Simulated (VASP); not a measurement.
Wanted: the native input for a VASP 6.6.1 run.

* Task: single point
* Functional: PBEsol
* Potentials or basis: VASP PAW PBE potentials, release 64 (H, C, N)
* Cutoff: 520 eV
* k mesh: 2 × 2 × 1
* Occupations: fermi-dirac, width 0.05 eV
* Spin: collinear spin
* Dipole correction: no
* Further INCAR settings: LREAL = Auto; ALGO = Normal; EDIFF = 1e-06; NBANDS = 114

The structure of H9C36N2 lies in POSCAR:

```
H9C36N2
1.0
    7.5731140000      0.0000000000      0.0000000000
    3.7865570000      6.5585090000      0.0000000000
    0.0000000000      0.0000000000     16.6764260000
H C N
9 36 2
Direct
    0.1111111000      0.1111111100      0.0599648900
    0.4444444200      0.1111111100      0.0599648900
    0.7777777400      0.1111111100      0.0599648900
    0.1111111000      0.4444444300      0.0599648900
    0.4444444200      0.4444444300      0.0599648900
    0.7777777400      0.4444444300      0.0599648900
    0.1111111000      0.7777777500      0.0599648900
    0.4444444200      0.7777777500      0.0599648900
    0.7777777300      0.7777777500      0.0599648900
    0.1111111000      0.1111111100      0.1259262600
    0.4444444200      0.1111111100      0.1259262600
    0.7777777400      0.1111111100      0.1259262600
    0.1111111000      0.4444444300      0.1259262600
    0.4444444200      0.4444444300      0.1259262600
    0.7777777400      0.4444444300      0.1259262600
    0.1111111000      0.7777777500      0.1259262600
    0.4444444200      0.7777777500      0.1259262600
    0.7777777300      0.7777777500      0.1259262600
   -0.1111111100      0.2222222100      0.1568252800
    0.2222222100      0.2222222100      0.1568252800
    0.5555555300      0.2222222100      0.1568252800
   -0.1111111100      0.5555555400      0.1568252800
    0.2222222100      0.5555555400      0.1568252800
    0.5555555200      0.5555555400      0.1568252800
   -0.1111111100      0.8888888600      0.1568252800
    0.2222222000      0.8888888600      0.1568252800
    0.5555555200      0.8888888600      0.1568252800
   -0.1137590493      0.2239259223      0.2611314889
    0.2231573309      0.2239268357      0.2611514554
    0.5547653887      0.2237995417      0.2460204222
   -0.1111263789      0.5555659375      0.2548459995
    0.2203697933      0.5568734382      0.2468442176
    0.5560710348      0.5568942339      0.2468413655
   -0.1089914794      0.8883175454      0.2513349405
    0.2230171221      0.8873234929      0.2614717617
    0.5539897650      0.8883398685      0.2513645429
   -0.0013314113     -0.0000725945      0.2778018702
    0.3347368721     -0.0000671946      0.2778064097
    0.6670155566     -0.0006325059      0.2815386590
   -0.0006166553      0.3345366294      0.2777038632
    0.3439256894      0.3447408069      0.2797619575
    0.6446710304      0.3447555722      0.2797509899
    0.0008032077      0.6671490850      0.2731933981
    0.3435776851      0.6461633352      0.2799211210
    0.6653605404      0.6671358830      0.2732008660
    0.6716015869     -0.0091376593      0.3651890752
    0.4444139041      0.4445680589      0.3474634410
```

The input as run:

INCAR

```
  PREC = Accurate
  ENCUT = 520
  EDIFF = 1E-6
  ISMEAR = -1
  SIGMA = 0.05
  LREAL = Auto
  LASPH = T
  NELM = 150
  ALGO = Normal
  ISIF = 2
  LWAVE = F
  LCHARG = F
  ISPIN = 2
  MAGMOM = 0 0 0 0 0 0 0 0 0 0 0 0 0 0 0 0 0 0 0 0 0 0 0 0 0 0 0 0 0 0 0 0 0 0 0 0 0 0 0 0 0 0 0 0 0 1 0
  LORBIT = 11
  GGA = PS
  NBANDS = 114
  LUSENCCL = F
```

KPOINTS

```
Automatic mesh
0
Gamma
  2 2 1
```

Potentials or basis: VASP PAW PBE potentials, release 64 (H, C, N).

Launch:

```sh
$ cat potpaw_PBE.64/H/POTCAR potpaw_PBE.64/C/POTCAR potpaw_PBE.64/N/POTCAR > POTCAR
$ mpirun -np 1 vasp_std > vasp.out
```

Results of the run:

```json
{"Largest force": "2.972 eV/Å", "Band gap on the k mesh": "0.79 eV (least direct gap 0.94 eV)", "Net moment": "-1.00 μB per cell", "Site moments": "H -0.00, -0.01 (each value once); C +0.00, -0.01, -0.00, +0.01, -0.03, -0.04, -0.06, -0.09, +0.05, +0.07, +0.04, -0.38, +0.37, -0.39 (each value once); N +1.05, +0.01 μB", "Valence electrons inside the program's atomic spheres": "H 0.68; C 2.57, 2.58, 2.47, 2.51, 2.54, 2.48, 2.63, 2.56, 2.64, 2.52, 2.46 (each value once); N 3.53, 3.48"}
```

Caveat: the k points lie up to 0.48 Å⁻¹ apart; there is no dipole correction, which matters where the two faces differ; the PAW data sets were made with another functional, which shifts forces and pressure a little.

Run time: 7.2 min on 1 × NVIDIA H100 80GB with 1 thread of Intel(R) Xeon(R) Platinum 8481C CPU @ 2.70GHz (Sapphire Rapids), with other jobs on the host, peak memory 2 GiB.
